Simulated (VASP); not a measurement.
# TmB3Au in VASP: a series of runs

TmB3Au is run at these levels: PBE; tasks: single point.

Everything below comes from runs of VASP 6.6.1. Logs are shortened: lines on timing, memory, paths and dates and some standing lists are left out, and cuts for length are marked.

## (1) The cell of the first run

Symmetry: Amm2, No. 38, orthorhombic system. The conventional cell has a = 3.084 Å, b = 5.313 Å, c = 7.227 Å, α = 90.00°, β = 90.00°, γ = 90.00°. Within 3.5 Å of Tm (site symmetry mm2) lie 11 B at 2.68 to 2.90 Å and 6 Au at 3.05 to 3.23 Å and 2 Tm at 3.08 Å. B (site symmetry m) has 3 B at 1.71 to 1.80 Å and 1 Au at 2.23 Å within 2.3 Å. B (site symmetry mm2) has 4 B at 1.80 Å and 2 Au at 2.46 Å within 2.5 Å. Within 3.1 Å of Au (site symmetry mm2) lie 6 B at 2.23 to 2.46 Å and 2 Tm at 3.05 Å and 2 Au at 3.08 Å.

## (2) Single point, PBE

The input, INCAR:

```
SYSTEM = TmB3Au
PREC = Accurate
ENCUT = 500
EDIFF = 1E-6
ISMEAR = 0
SIGMA = 0.2
LREAL = .FALSE.
LASPH = .TRUE.
NELM = 200
ALGO = Normal
ISIF = 2
LWAVE = .FALSE.
LCHARG = .FALSE.
GGA = PE
NBANDS = 40
GGA_COMPAT = .FALSE.
LMAXMIX = 6
```

The input, KPOINTS:

```
regular mesh
0
G
  6 6 4
  0 0 0
```

The input, POSCAR:

```
TmB3Au
1.0
    0.0000000000      2.6564250704      3.6134519254
    0.0000000000      2.6564250704     -3.6134519254
   -6.1676385857      0.0000000000      0.0000000000
Tm B Au
2 6 2
Direct
    0.5327810399      0.4672189601      1.0000000000
    0.5327810399      0.4672189601      0.5000000000
    0.3744798578      0.9465180269      0.7500000000
    0.3744798578      0.9465180269      0.2500000000
    0.0534819731      0.6255201422      0.7500000000
    0.0534819731      0.6255201422      0.2500000000
    0.1616283250      0.8383716750      0.5000000000
    0.1616283250      0.8383716750      1.0000000000
    0.8964518642      0.1035481358      0.7500000000
    0.8964518642      0.1035481358      0.2500000000
```

Potentials or basis: VASP PAW PBE potentials, release 64 (Tm_3, B, Au), 4f in core.

Started as:

```bash
$ cat potpaw_PBE.64/Tm_3/POTCAR potpaw_PBE.64/B/POTCAR potpaw_PBE.64/Au/POTCAR > POTCAR
$ mpirun -np 1 vasp_std > vasp.out
```

OUTCAR:

```text
SYSTEM = TmB3Au
   PREC = Accurate
   ENCUT = 500
   EDIFF = 1E-6
   ISMEAR = 0
   LREAL = .FALSE.
   LASPH = .TRUE.
   NELM = 200
   ISIF = 2
   GGA = PE

 ion  position               nearest neighbor table
   1  0.533  0.467  0.000-   8 2.68   6 2.71   5 2.71   3 2.71   4 2.71   8 2.81   8 2.81   3 2.90
                             4 2.90   5 2.90   6 2.90  10 3.05   9 3.05   2 3.08   2 3.08   9 3.23
   2  0.533  0.467  0.500-   7 2.68   6 2.71   5 2.71   3 2.71   4 2.71   7 2.81   7 2.81   3 2.90
                             4 2.90   5 2.90   6 2.90  10 3.05   9 3.05   1 3.08   1 3.08   9 3.23
   3  0.374  0.947  0.750-   5 1.71   7 1.80   8 1.80   9 2.23   9 2.45   1 2.71   2 2.71   1 2.90
                             2 2.90
   4  0.374  0.947  0.250-   6 1.71   7 1.80   8 1.80  10 2.23  10 2.45   1 2.71   2 2.71   1 2.90
                             2 2.90
   5  0.053  0.626  0.750-   3 1.71   7 1.80   8 1.80   9 2.23   9 2.45   1 2.71   2 2.71   2 2.90
                             1 2.90
   6  0.053  0.626  0.250-   4 1.71   7 1.80   8 1.80  10 2.23  10 2.45   1 2.71   2 2.71   2 2.90
                             1 2.90
   7  0.162  0.838  0.500-   3 1.80   4 1.80   5 1.80   6 1.80   9 2.46  10 2.46   2 2.68   2 2.81
                             2 2.81
   8  0.162  0.838  0.000-   3 1.80   4 1.80   5 1.80   6 1.80   9 2.46  10 2.46   1 2.68   1 2.81
                             1 2.81
   9  0.896  0.104  0.750-   5 2.23   3 2.23   5 2.45   3 2.45   8 2.46   7 2.46   2 3.05   1 3.05
                            10 3.08  10 3.08   1 3.23   1 3.23   2 3.23   2 3.23
  10  0.896  0.104  0.250-   6 2.23   4 2.23   6 2.45   4 2.45   8 2.46   7 2.46   2 3.05   1 3.05
                             9 3.08   9 3.08   1 3.23   1 3.23   2 3.23   2 3.23

  LATTYP: Found a base centered orthorhombic cell.
 ALAT       =     5.3128501408
 B/A-ratio  =     1.3602687182
 C/A-ratio  =     1.1608907502

  Lattice vectors:

 A1 = (   0.0000000000,   2.6564250704,   3.6134519254)
 A2 = (   0.0000000000,   2.6564250704,  -3.6134519254)
 A3 = (  -6.1676385857,   0.0000000000,   0.0000000000)

Analysis of symmetry for initial positions (statically):
=====================================================================
 Subroutine PRICEL returns following result:

  LATTYP: Found a base centered orthorhombic cell.
 ALAT       =     5.3128501408
 B/A-ratio  =     1.3602687182
 C/A-ratio  =     0.5804453751

  Lattice vectors:

 A1 = (   0.0000000000,   2.6564250704,   3.6134519254)
 A2 = (   0.0000000000,   2.6564250704,  -3.6134519254)
 A3 = (  -3.0838192928,   0.0000000000,   0.0000000000)

   2 primitive cells build up your supercell.

 Routine SETGRP: Setting up the symmetry group for a
 base centered orthorhombic supercell.

 Subroutine GETGRP returns: Found  4 space group operations
 (whereof  4 operations were pure point group operations)
 out of a pool of  8 trial point group operations.

The static configuration has the point symmetry C_2v.

Analysis of symmetry for dynamics (positions and initial velocities):
=====================================================================
 Subroutine PRICEL returns following result:

  LATTYP: Found a base centered orthorhombic cell.
 ALAT       =     5.3128501408
 B/A-ratio  =     1.3602687182
 C/A-ratio  =     0.5804453751

  Lattice vectors:

 A1 = (   0.0000000000,   2.6564250704,   3.6134519254)
 A2 = (   0.0000000000,   2.6564250704,  -3.6134519254)
 A3 = (  -3.0838192928,   0.0000000000,   0.0000000000)

   2 primitive cells build up your supercell.

 Routine SETGRP: Setting up the symmetry group for a
 base centered orthorhombic supercell.

 Subroutine GETGRP returns: Found  4 space group operations
 (whereof  4 operations were pure point group operations)
 out of a pool of  8 trial point group operations.

The dynamic configuration has the point symmetry C_2v.

 Subroutine INISYM returns: Found  4 space group operations
 (whereof  4 operations are pure point group operations),
 and found     2 'primitive' translations

----------------------------------------------------------------------------------------
[... 29 lines left out ...]

 KPOINTS: regular mesh

Automatic generation of k-mesh.
 Grid dimensions read from file:
 generate k-points for:    6    6    4

 Generating k-lattice:

  Cartesian coordinates                     Fractional coordinates (reciprocal lattice)
     0.000000000  0.031370481  0.023061974     0.166666667 -0.000000000  0.000000000
     0.000000000  0.031370481 -0.023061974    -0.000000000  0.166666667  0.000000000
    -0.040534152  0.000000000  0.000000000     0.000000000  0.000000000  0.250000000

  Length of vectors
     0.038935353  0.038935353  0.040534152

  Shift w.r.t. Gamma in fractional coordinates (k-lattice)
     0.000000000  0.000000000  0.000000000

 Subroutine IBZKPT returns following result:
 ===========================================

 Found     39 irreducible k-points:

 Following reciprocal coordinates:
            Coordinates               Weight
  0.000000  0.000000  0.000000      1.000000
  0.166667 -0.000000  0.000000      4.000000
  0.333333  0.000000  0.000000      4.000000
  0.500000 -0.000000  0.000000      2.000000
  0.166667  0.166667  0.000000      2.000000
  0.333333  0.166667  0.000000      4.000000
[... 16 lines left out ...]
  0.333333  0.333333  0.250000      4.000000
  0.500000  0.333333  0.250000      8.000000
 [... further k-points ...]
   k-points           NKPTS =     39   k-points in BZ     NKDIM =     39   number of bands    NBANDS=     40
   number of dos      NEDOS =    301   number of ions     NIONS =     10
   total plane-waves  NPLWV =  62208
   dimension x,y,z NGX =    36 NGY =   36 NGZ =   48
   dimension x,y,z NGXF=    72 NGYF=   72 NGZF=   96
   ions per type =               2   6   2
   NGX,Y,Z   is equivalent  to a cutoff of  13.34, 13.34, 12.94 a.u.
   NGXF,Y,Z  is equivalent  to a cutoff of  26.69, 26.69, 25.88 a.u.
 SYSTEM =  TmB3Au
   PREC   = accura    normal or accurate (medium, high low for compatibility)
   ISTART =      0    job   : 0-new  1-cont  2-samecut
   ICHARG =      2    charge: 1-file 2-atom 10-const
   ISPIN  =      1    spin polarized calculation?
   LNONCOLLINEAR =      F non collinear calculations
   LSORBIT =      F    spin-orbit coupling
   LASPH  =      T    aspherical Exc in radial PAW
   ENCUT  =  500.0 eV  36.75 Ry    6.06 a.u.   8.18  8.18 11.25*2*pi/ulx,y,z
   NELM   =    200;   NELMIN=  2; NELMDL= -5     # of ELM steps
   EDIFF  = 0.1E-05   stopping-criterion for ELM
   LREAL  =      F    real-space projection
   EDIFFG = 0.1E-04   stopping-criterion for IOM
   NSW    =      0    number of steps for IOM
   IBRION =     -1    ionic relax: 0-MD 1-quasi-New 2-CG
   NFREE  =      0    steps in history (QN), initial steepest desc. (CG)
   ISIF   =      2    stress and relaxation
   ISYM   =      2    0-nonsym 1-usesym 2-fastsym
   POTIM  = 0.5000    time-step for ionic-motion
   TEBEG  =    0.0;   TEEND  =   0.0 temperature during run
   PSTRESS=    0.0 pullay stress
   NELECT =      58.0000    total number of electrons
   NUPDOWN=      -1.0000    fix difference up-down
   EMIN   =  10.00;   EMAX   =-10.00  energy-range for DOS
   EFERMI =   0.00;   METHOD = LEGACY
   ISMEAR =     0;   SIGMA  =   0.20  broadening in eV -4-tet -1-fermi 0-gaus
   EFERMI_NEDOS =   21; number of points for ismear=-14 and -15
   IALGO  =     38    algorithm
   IMIX   =      4    mixing-type and parameters
     AMIX     =   0.40;   BMIX     =  1.00
     AMIX_MAG =   1.60;   BMIX_MAG =  1.00
  volume/ion in A,a.u.               =      11.84        79.90
  Fermi-wavevector in a.u.,A,eV,Ry     =   1.290510  2.438710 22.659347  1.665415
  Thomas-Fermi vector in A             =   2.422337
   LORBIT       =      0    0 simple, 1 ext, 2 COOP (PROOUT), +10 PAW based schemes
   GGA     = PE    functional components
   LHFCALC =     F    Hartree Fock is set to
   AEXX    =    0.0000 exact exchange contribution
   IVDW    =     0    specifies the selected vdW correction
   LEPSILON=     F    determine dielectric tensor
   LRPA    =     F    only Hartree local field effects (RPA)
 non-spin polarized calculation
 Gauss-broadening in eV      SIGMA  =   0.20
  energy-cutoff  :      500.00
  volume of cell :      118.40
 maximum number of plane-waves:      3032
 NGX is ok and might be reduce to    36

 number of electron      57.9999999 magnetization

 Free energy of the ion-electron system (eV)
  ---------------------------------------------------
  ext. energy  EPLUGINS =         0.00000000
  ---------------------------------------------------
  free energy    TOTEN  =       -57.88410847 eV

  energy without entropy =      -57.82121047  energy(sigma->0) =      -57.85265947

 E-fermi :   7.4749     XC(G=0): -12.0190

 val. band max:        7.4442844490   @ k =  -0.3333   0.1667   0.0000
 cond. band min:       7.5090500676   @ k =  -0.3333   0.3333   0.0000
 fundamental gap:      0.0647656185
 Fermi energy:         7.4748905824

 k-point     1 :       0.0000    0.0000    0.0000
  band No.  band energies     occupation
      1     -18.2910      2.00000
      2     -17.8826      2.00000
      3     -17.8050      2.00000
      4     -17.7518      2.00000
      5     -17.6751      2.00000
      6     -17.3335      2.00000
[... 1021 lines left out ...]
     39      12.5938      0.00000
     40      12.9026      0.00000

 [... further k-points ...]

------------------------ aborting loop because EDIFF is reached ----------------------------------------

  FORCE on cell =-STRESS in cart. coord.  units (eV):
  Direction    XX          YY          ZZ          XY          YZ          ZX
  --------------------------------------------------------------------------------------
  -------------------------------------------------------------------------------------
  Total        0.7204262      0.1120020      0.0302992      0.0000000      0.0000000      0.0000000
  in kB        9.7483540      1.5155403      0.4099892      0.0000000      0.0000000      0.0000000
  external PRESSURE =       3.8912945 kB  Pullay stress =       0.0000000 kB

 VOLUME and BASIS-vectors are now :
 -----------------------------------------------------------------------------
  energy-cutoff  :      500.00
  volume of cell :      118.40
      direct lattice vectors                 reciprocal lattice vectors
     0.000000000  2.656425070  3.613451925     0.000000000  0.188222889  0.138371842
     0.000000000  2.656425070 -3.613451925     0.000000000  0.188222889 -0.138371842
    -6.167638586  0.000000000  0.000000000    -0.162136608  0.000000000  0.000000000

 POSITION                                       TOTAL-FORCE (eV/Angst)
 -----------------------------------------------------------------------------------
      0.00000      2.65643      0.23691        -0.000000     -0.000000      0.019559
     -3.08382      2.65643      0.23691         0.000000     -0.000000      0.019559
     -4.62573      3.50913     -2.06703         0.000000      0.007740      0.046000
     -1.54191      3.50913     -2.06703         0.000000      0.007740      0.046000
     -4.62573      1.80372     -2.06703        -0.000000     -0.007740      0.046000
     -1.54191      1.80372     -2.06703        -0.000000     -0.007740      0.046000
     -3.08382      2.65643     -2.44538         0.000000     -0.000000     -0.054866
      0.00000      2.65643     -2.44538         0.000000     -0.000000     -0.054866
     -4.62573      2.65643      2.86512         0.000000     -0.000000     -0.056692
     -1.54191      2.65643      2.86512         0.000000     -0.000000     -0.056692
 -----------------------------------------------------------------------------------
    total drift:                                0.000000      0.000000      0.000088

  FREE ENERGIE OF THE ION-ELECTRON SYSTEM (eV)
  ---------------------------------------------------
  free  energy   TOTEN  =       -57.8841084714 eV

  energy  without entropy=      -57.8212104663  energy(sigma->0) =      -57.85265947
```

It took 2.3 min on 1 thread of Intel Xeon Platinum 8559C (Emerald Rapids), shared host; peak memory 0.33 GiB.

What came out:

| Property | Result |
| --- | --- |
| Free energy | -57.8841 eV |
| Pressure | 0.4 GPa |
| Largest force | 0.057 eV/Å |
| Band gap on the k mesh | zero (bands 29 and 30 overlap by 1.61 eV) |

Forces on the atoms (eV/Å):
```
Tm   0.000  0.000  0.020
Tm   0.000  0.000  0.020
B    0.000  0.008  0.046
B    0.000  0.008  0.046
B    0.000 -0.008  0.046
B    0.000 -0.008  0.046
B    0.000  0.000 -0.055
B    0.000  0.000 -0.055
Au   0.000  0.000 -0.057
Au   0.000  0.000 -0.057
```

Stress tensor (GPa, compression positive):
```
0.97 0.00 0.00
0.00 0.15 0.00
0.00 0.00 0.04
```

Levels at points of the mesh, in eV from the Fermi level:
```
           k point  band 27  band 28  band 29  band 30  band 31  band 32
(0.00, 0.00, 0.00)    -1.70    -1.12    -1.01    -0.52    -0.48     1.65
(0.50, 0.00, 0.00)    -1.87    -1.59    -1.17    -0.60     2.17     2.24
(0.50, 0.50, 0.00)    -2.68    -2.40     0.04     0.41     1.72     2.42
(0.00, 0.00, 0.50)    -1.69    -1.69     0.42     0.42     0.82     0.82
(0.50, 0.00, 0.50)    -1.28    -1.28    -0.14    -0.14     1.77     1.77
(0.50, 0.50, 0.50)    -0.99    -0.99     0.60     0.60     1.59     1.59
```

Caveat: spin-orbit coupling is left out, which moves the levels of the heavy elements; the 4f electrons are frozen in the core, so they carry no moment and show no levels. Spin polarisation is off, so any magnetic state and its effect on volume and gap are missing.

## (3) Single point, PBE

The input, INCAR:

```
ALGO = Normal
EDIFF = 1E-6
ENCUT = 500
GGA = PE
GGA_COMPAT = False
ISIF = 2
ISMEAR = 0
LASPH = True
LCHARG = True
LELF = True
LMAXMIX = 6
LREAL = False
LVHAR = True
LWAVE = False
NBANDS = 40
NELM = 200
PREC = Accurate
SIGMA = 0.2
```

The input, KPOINTS:

```
k-points
0
Gamma
  6 6 4
```

The input, POSCAR:

```
TmB3Au
1.0
   -0.0002982508      2.6560602604      3.6124927316
    0.0011816896      2.6530871513     -3.6103438151
   -6.1770033918     -0.0006995771      0.0011750582
Tm B Au
2 6 2
Direct
    0.5333807509      0.4672718544      1.0000431941
    0.5328362986      0.4666060185      0.5000936406
    0.3748446162      0.9459393832      0.7499245839
    0.3749356446      0.9460048755      0.2501037814
    0.0541041782      0.6250723630      0.7500568494
    0.0540845969      0.6251118058      0.2497579390
    0.1608137787      0.8389380484      0.4999864655
    0.1610065219      0.8395594482      0.9999929330
    0.8958117115      0.1038822898      0.7500707945
    0.8958280223      0.1039677933      0.2499698186
```

Potentials or basis: VASP PAW PBE potentials, release 64 (Tm_3, B, Au), 4f in core.

Started as:

```bash
$ cat potpaw_PBE.64/Tm_3/POTCAR potpaw_PBE.64/B/POTCAR potpaw_PBE.64/Au/POTCAR > POTCAR
$ mpirun -np 1 vasp_std > vasp.out
```

Wall time 4.5 min (1 thread of Intel Xeon Platinum 8375C at 2.90GHz (Ice Lake), shared host); peak memory 0.44 GiB.

The run converged. Its results:

| Item | Value |
| --- | --- |
| Free energy | -57.8856 eV |
| Pressure | 0.3 GPa |
| Largest force | 0.026 eV/Å |
| Band gap on the k mesh | zero (bands 29 and 30 overlap by 1.60 eV) |

Forces in eV/Å, atoms in the order of the input:
```
Tm  -0.001 -0.013 -0.022
Tm   0.005  0.013 -0.021
B   -0.005 -0.007  0.009
B    0.004 -0.015  0.007
B    0.005  0.008  0.007
B   -0.012  0.012  0.007
B    0.001  0.008 -0.009
B   -0.001 -0.008  0.004
Au   0.005  0.001  0.008
Au   0.000  0.000  0.011
```

Stress tensor (GPa, compression positive):
```
 0.46 -0.03  0.04
-0.03  0.45 -0.03
 0.04 -0.03  0.12
```

Levels at points of the mesh, in eV from the Fermi level:
```
           k point  band 26  band 27  band 28  band 29  band 30  band 31  band 32  band 33
(0.00, 0.00, 0.00)    -1.90    -1.69    -1.11    -1.01    -0.52    -0.48     1.64     2.30
(0.50, 0.00, 0.00)    -2.88    -1.86    -1.59    -1.16    -0.58     2.18     2.25     2.54
(0.00, 0.50, 0.00)    -2.88    -1.87    -1.59    -1.16    -0.59     2.17     2.25     2.55
(0.50, 0.50, 0.00)    -2.69    -2.67    -2.41     0.05     0.41     1.73     2.44     2.77
(0.00, 0.00, 0.50)    -2.60    -1.69    -1.69     0.42     0.43     0.80     0.80     1.91
(0.50, 0.00, 0.50)    -2.79    -1.28    -1.27    -0.14    -0.13     1.78     1.78     2.59
(0.00, 0.50, 0.50)    -2.80    -1.28    -1.27    -0.14    -0.14     1.78     1.78     2.59
(0.50, 0.50, 0.50)    -3.46    -0.98    -0.98     0.58     0.58     1.60     1.60     2.20
```

Caveat: spin-orbit coupling is left out, which moves the levels of the heavy elements; the 4f electrons are frozen in the core, so they carry no moment and show no levels. Spin polarisation is off, so any magnetic state and its effect on volume and gap are missing.

The gap in the log of VASP goes by the Fermi energy; the results here count the filled bands.